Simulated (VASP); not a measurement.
# Sb (P2_1/m) in VASP: electric field gradients with LDA

Aim: the electric field gradients of Sb with LDA.

All numbers are computed with VASP 6.6.1; they aren't measurements. Logs are shortened: lines on timing, memory, paths and dates and some standing lists are left out, and cuts for length are marked.

### 1 The cell of the first run

The structure is monoclinic, space group P2_1/m (No. 11). Conventional cell: a = 4.528 Å, b = 4.421 Å, c = 6.500 Å, α = 90.00°, β = 101.72°, γ = 90.00°. Within 3.8 Å of Sb (site symmetry m) lie 7 Sb at 2.92 to 3.75 Å. Sb (site symmetry m) has 7 Sb at 2.92 to 3.74 Å within 3.8 Å.

### 2 Electric field gradients, LDA

Contents of INCAR:

```
SYSTEM = Sb
ALGO     = Normal         ! electronic algorithm
EDIFF    = 1E-8           ! SCF threshold, eV
ENCUT    = 400            ! plane-wave cutoff, eV
GGA_COMPAT= .False.      
ISIF     = 2              ! what is computed and relaxed
ISMEAR   = -1             ! smearing method
LASPH    = .True.         ! aspherical terms in the spheres
LCHARG   = .False.        ! write CHGCAR
LEFG     = .True.       
LREAL    = .False.        ! projectors in reciprocal space
LWAVE    = .False.        ! write WAVECAR
NBANDS   = 38             ! bands
NELM     = 120            ! most SCF steps
PREC     = Accurate       ! precision mode
SIGMA    = 0.08           ! smearing width, eV
```

Contents of KPOINTS:

```
k-points
0
Gamma
  9 9 7
  0 0 0
```

Contents of POSCAR:

```
Sb
1.0
    4.5277000000      0.0000000000      0.0000000000
    0.0000000000      4.4211000000      0.0000000000
   -1.3205190000      0.0000000000      6.3643480000
Sb
4
Direct
    0.6600700000      0.7500000000      0.3163300000
    0.0633620000      0.2500000000      0.2372420000
    0.9366380000      0.7500000000      0.7627580000
    0.3399300000      0.2500000000      0.6836700000
```

Potentials or basis: VASP PAW LDA potentials, release 64 (Sb_d_GW).

Launch:

```console
cat potpaw_LDA.64/Sb_d_GW/POTCAR > POTCAR
mpirun -np 1 vasp_std > vasp.out
```

OUTCAR:

```text
SYSTEM = Sb
   EDIFF = 1E-8
   ENCUT = 400
   ISIF = 2
   ISMEAR = -1
   LASPH = .True.
   LREAL = .False.
   NELM = 120
   PREC = Accurate

 ion  position               nearest neighbor table
   1  0.660  0.750  0.316-   3 2.92   2 2.98   2 2.98
   2  0.063  0.250  0.237-   4 2.92   1 2.98   1 2.98
   3  0.937  0.750  0.763-   1 2.92   4 2.98   4 2.98
   4  0.340  0.250  0.684-   2 2.92   3 2.98   3 2.98

  LATTYP: Found a simple monoclinic cell.
 ALAT       =     4.5277000000
 B/A-ratio  =     0.9764560373
 C/A-ratio  =     1.4355853266
 COS(beta)  =    -0.2031599047

  Lattice vectors:

 A1 = (   4.5277000000,   0.0000000000,   0.0000000000)
 A2 = (   0.0000000000,   4.4211000000,   0.0000000000)
 A3 = (  -1.3205190000,   0.0000000000,   6.3643480000)

Analysis of symmetry for initial positions (statically):
=====================================================================
 Subroutine PRICEL returns:
 Original cell was already a primitive cell.

 Routine SETGRP: Setting up the symmetry group for a
 simple monoclinic supercell.

 Subroutine GETGRP returns: Found  4 space group operations
 (whereof  2 operations were pure point group operations)
 out of a pool of  4 trial point group operations.

The static configuration has the point symmetry S_2 .
 The point group associated with its full space group is C_2h.

Analysis of symmetry for dynamics (positions and initial velocities):
=====================================================================
 Subroutine PRICEL returns:
 Original cell was already a primitive cell.

 Routine SETGRP: Setting up the symmetry group for a
 simple monoclinic supercell.

 Subroutine GETGRP returns: Found  4 space group operations
 (whereof  2 operations were pure point group operations)
 out of a pool of  4 trial point group operations.

The dynamic configuration has the point symmetry S_2 .
 The point group associated with its full space group is C_2h.

 Subroutine INISYM returns: Found  4 space group operations
 (whereof  2 operations are pure point group operations),
 and found     1 'primitive' translations

----------------------------------------------------------------------------------------

                                     Primitive cell

  volume of cell :     127.3978

  direct lattice vectors                    reciprocal lattice vectors
     4.527700000  0.000000000  0.000000000     0.220862690  0.000000000  0.045826120
     0.000000000  4.421100000  0.000000000     0.000000000  0.226188053  0.000000000
    -1.320519000  0.000000000  6.364348000     0.000000000  0.000000000  0.157125286

  length of vectors
     4.527700000  4.421100000  6.499899683     0.225566755  0.226188053  0.157125286

  position of ions in fractional coordinates (direct lattice)
     0.660070000  0.750000000  0.316330000
     0.063362000  0.250000000  0.237242000
     0.936638000  0.750000000  0.762758000
     0.339930000  0.250000000  0.683670000

  ion indices of the primitive-cell ions
   primitive index   ion index
                 1           1
                 2           2
                 3           3
                 4           4

----------------------------------------------------------------------------------------

 KPOINTS: k-points

Automatic generation of k-mesh.
 Grid dimensions read from file:
 generate k-points for:    9    9    7

 Generating k-lattice:

  Cartesian coordinates                     Fractional coordinates (reciprocal lattice)
     0.024540299  0.000000000  0.005091791     0.111111111  0.000000000  0.000000000
     0.000000000  0.025132006  0.000000000     0.000000000  0.111111111  0.000000000
     0.000000000  0.000000000  0.022446469     0.000000000  0.000000000  0.142857143

  Length of vectors
     0.025062973  0.025132006  0.022446469

  Shift w.r.t. Gamma in fractional coordinates (k-lattice)
     0.000000000  0.000000000  0.000000000

 Subroutine IBZKPT returns following result:
 ===========================================

 Found    160 irreducible k-points:

 Following reciprocal coordinates:
            Coordinates               Weight
  0.000000  0.000000  0.000000      1.000000
  0.111111  0.000000  0.000000      2.000000
  0.222222  0.000000 -0.000000      2.000000
  0.333333  0.000000  0.000000      2.000000
  0.444444  0.000000 -0.000000      2.000000
  0.000000  0.111111  0.000000      2.000000
[... 16 lines left out ...]
  0.222222  0.444444 -0.000000      4.000000
  0.333333  0.444444  0.000000      4.000000
 [... further k-points ...]
   k-points           NKPTS =    160   k-points in BZ     NKDIM =    160   number of bands    NBANDS=     38
   number of dos      NEDOS =    301   number of ions     NIONS =      4
   total plane-waves  NPLWV =  37800
   dimension x,y,z NGX =    30 NGY =   30 NGZ =   42
   dimension x,y,z NGXF=    60 NGYF=   60 NGZF=   84
   ions per type =               4
   NGX,Y,Z   is equivalent  to a cutoff of  11.02, 11.28, 10.74 a.u.
   NGXF,Y,Z  is equivalent  to a cutoff of  22.03, 22.56, 21.48 a.u.
 SYSTEM =  Sb
   PREC   = accura    normal or accurate (medium, high low for compatibility)
   ISTART =      0    job   : 0-new  1-cont  2-samecut
   ICHARG =      2    charge: 1-file 2-atom 10-const
   ISPIN  =      1    spin polarized calculation?
   LNONCOLLINEAR =      F non collinear calculations
   LSORBIT =      F    spin-orbit coupling
   LASPH  =      T    aspherical Exc in radial PAW
   ENCUT  =  400.0 eV  29.40 Ry    5.42 a.u.   7.38  7.21 10.60*2*pi/ulx,y,z
   NELM   =    120;   NELMIN=  2; NELMDL= -5     # of ELM steps
   EDIFF  = 0.1E-07   stopping-criterion for ELM
   LREAL  =      F    real-space projection
   EDIFFG = 0.1E-06   stopping-criterion for IOM
   NSW    =      0    number of steps for IOM
   IBRION =     -1    ionic relax: 0-MD 1-quasi-New 2-CG
   NFREE  =      0    steps in history (QN), initial steepest desc. (CG)
   ISIF   =      2    stress and relaxation
   ISYM   =      2    0-nonsym 1-usesym 2-fastsym
   POTIM  = 0.5000    time-step for ionic-motion
   TEBEG  =    0.0;   TEEND  =   0.0 temperature during run
   PSTRESS=    0.0 pullay stress
   NELECT =      60.0000    total number of electrons
   NUPDOWN=      -1.0000    fix difference up-down
   EMIN   =  10.00;   EMAX   =-10.00  energy-range for DOS
   EFERMI =   0.00;   METHOD = LEGACY
   ISMEAR =    -1;   SIGMA  =   0.08  broadening in eV -4-tet -1-fermi 0-gaus
   EFERMI_NEDOS =   21; number of points for ismear=-14 and -15
   IALGO  =     38    algorithm
   IMIX   =      4    mixing-type and parameters
     AMIX     =   0.40;   BMIX     =  1.00
     AMIX_MAG =   1.60;   BMIX_MAG =  1.00
  volume/ion in A,a.u.               =      31.85       214.93
  Fermi-wavevector in a.u.,A,eV,Ry     =   1.273712  2.406967 22.073311  1.622343
  Thomas-Fermi vector in A             =   2.406520
   LORBIT       =      0    0 simple, 1 ext, 2 COOP (PROOUT), +10 PAW based schemes
   GGA     = CA    functional components
   LHFCALC =     F    Hartree Fock is set to
   AEXX    =    0.0000 exact exchange contribution
   IVDW    =     0    specifies the selected vdW correction
   LEPSILON=     F    determine dielectric tensor
   LRPA    =     F    only Hartree local field effects (RPA)
 non-spin polarized calculation
  energy-cutoff  :      400.00
  volume of cell :      127.40
 maximum number of plane-waves:      2333
 NGX is ok and might be reduce to    30

 number of electron      60.0000021 magnetization

 Free energy of the ion-electron system (eV)
  ---------------------------------------------------
  ext. energy  EPLUGINS =         0.00000000
  ---------------------------------------------------
  free energy    TOTEN  =       -18.72015376 eV

  energy without entropy =      -18.69364232  energy(sigma->0) =      -18.70689804

 E-fermi :   4.3583     XC(G=0):  -9.9173

 val. band max:        4.3338061699   @ k =   0.4444   0.1111   0.2857
 cond. band min:       4.3617905972   @ k =   0.1111   0.4444   0.4286
 fundamental gap:      0.0279844273
 Fermi energy:         4.3583151926

 k-point     1 :       0.0000    0.0000    0.0000
  band No.  band energies     occupation
      1     -24.6635      2.00000
      2     -24.6578      2.00000
      3     -24.6572      2.00000
      4     -24.6142      2.00000
      5     -24.6084      2.00000
      6     -24.5962      2.00000
[... 30 lines left out ...]
     37       8.3515      0.00000
     38       9.9435      0.00000
[... 941 lines left out ...]
     37      10.7809      0.00000
     38      11.0449      0.00000

 [... further k-points ...]
[... 5 lines left out ...]
  --------------------------------------------------------------------------------------
  -------------------------------------------------------------------------------------
  Total       -2.9959733     -3.2252764     -2.6160060      0.0000000      0.0000000      0.0575215
  in kB      -37.6778941    -40.5616511    -32.8993574      0.0000000      0.0000000      0.7234003
  external PRESSURE =     -37.0463009 kB  Pullay stress =       0.0000000 kB

 VOLUME and BASIS-vectors are now :
 -----------------------------------------------------------------------------
  energy-cutoff  :      400.00
  volume of cell :      127.40
      direct lattice vectors                 reciprocal lattice vectors
     4.527700000  0.000000000  0.000000000     0.220862690  0.000000000  0.045826120
     0.000000000  4.421100000  0.000000000     0.000000000  0.226188053  0.000000000
    -1.320519000  0.000000000  6.364348000     0.000000000  0.000000000  0.157125286

 POSITION                                       TOTAL-FORCE (eV/Angst)
 -----------------------------------------------------------------------------------
      2.57088      3.31583      2.01323         0.129473     -0.000000      0.053545
     -0.02640      1.10528      1.50989        -0.066986      0.000000      0.169732
      3.23358      3.31583      4.85446         0.066986     -0.000000     -0.169732
      0.63630      1.10528      4.35111        -0.129473     -0.000000     -0.053545
 -----------------------------------------------------------------------------------
    total drift:                                0.000000      0.000000     -0.000000

  FREE ENERGIE OF THE ION-ELECTRON SYSTEM (eV)
  ---------------------------------------------------
  free  energy   TOTEN  =       -18.7201537610 eV

  energy  without entropy=      -18.6936423221  energy(sigma->0) =      -18.70689804

 Electric field gradients (V/A^2)
---------------------------------------------------------------------
 ion       V_xx      V_yy      V_zz      V_xy      V_xz      V_yz
---------------------------------------------------------------------
   1     -53.881    -1.904    55.785     0.000   -48.689    -0.000
   2      40.317    38.063   -78.380     0.000    77.749    -0.000
   3      40.317    38.063   -78.380    -0.000    77.749    -0.000
   4     -53.881    -1.904    55.785     0.000   -48.689     0.000
---------------------------------------------------------------------

 Electric field gradients after diagonalization (V/A^2)
 (convention: |V_zz| > |V_xx| > |V_yy|)
----------------------------------------------------------------------
 ion       V_xx      V_yy      V_zz     asymmetry (V_yy - V_xx)/ V_zz
----------------------------------------------------------------------
   1     -72.377    -1.904    74.281       0.949
   2      78.781    38.063  -116.843       0.348
   3      78.781    38.063  -116.843       0.348
   4     -72.377    -1.904    74.281       0.949
----------------------------------------------------------------------

           NMR quadrupolar parameters

 Cq : quadrupolar parameter    Cq=e*Q*V_zz/h
 eta: asymmetry parameters     (V_yy - V_xx)/ V_zz
 Q  : nuclear electric quadrupole moment in mb (millibarn)
----------------------------------------------------------------------
 ion       Cq(MHz)       eta       Q (mb)
----------------------------------------------------------------------
   1       0.180       0.949       1.000
   2      -0.283       0.348       1.000
   3      -0.283       0.348       1.000
   4       0.180       0.949       1.000
----------------------------------------------------------------------
```

Wall time 10 min (1 thread of Intel Xeon Platinum 8259CL at 2.50GHz (Skylake/Cascade Lake), shared host); peak memory 0.49 GiB.

Results:

```
Free energy                             : -18.7202 eV
Pressure                                : -3.7 GPa
Largest force                           : 0.182 eV/Å
Band gap on the k mesh                  : zero (bands 30 and 31 overlap by 0.51 eV)
Largest electric field gradient by atom : Sb +74.3, -116.8 (each value once) V/Å²
```

Forces on the atoms (eV/Å):
```
Sb   0.129  0.000  0.054
Sb  -0.067  0.000  0.170
Sb   0.067  0.000 -0.170
Sb  -0.129  0.000 -0.054
```

Levels at points of the mesh, in eV from the Fermi level:
```
           k point  band 28  band 29  band 30  band 31  band 32  band 33
(0.00, 0.00, 0.00)    -2.09    -1.33    -0.10     2.10     2.75     2.95
```

Electric field gradients, principal values (V/Å²):
```csv
atom,least,middle,greatest (by size)
1 Sb,-1.904,-72.377,74.281
2 Sb,38.063,78.781,-116.843
3 Sb,38.063,78.781,-116.843
4 Sb,-1.904,-72.377,74.281
```

Caveat: the cell stands under tension; without QUAD_EFG the Cq values of the log hold for a quadrupole moment of 1 mb, not for the nuclei; spin-orbit coupling is left out, which moves the levels of the heavy elements.

The gap in the log of VASP goes by the Fermi energy; the results here count the filled bands.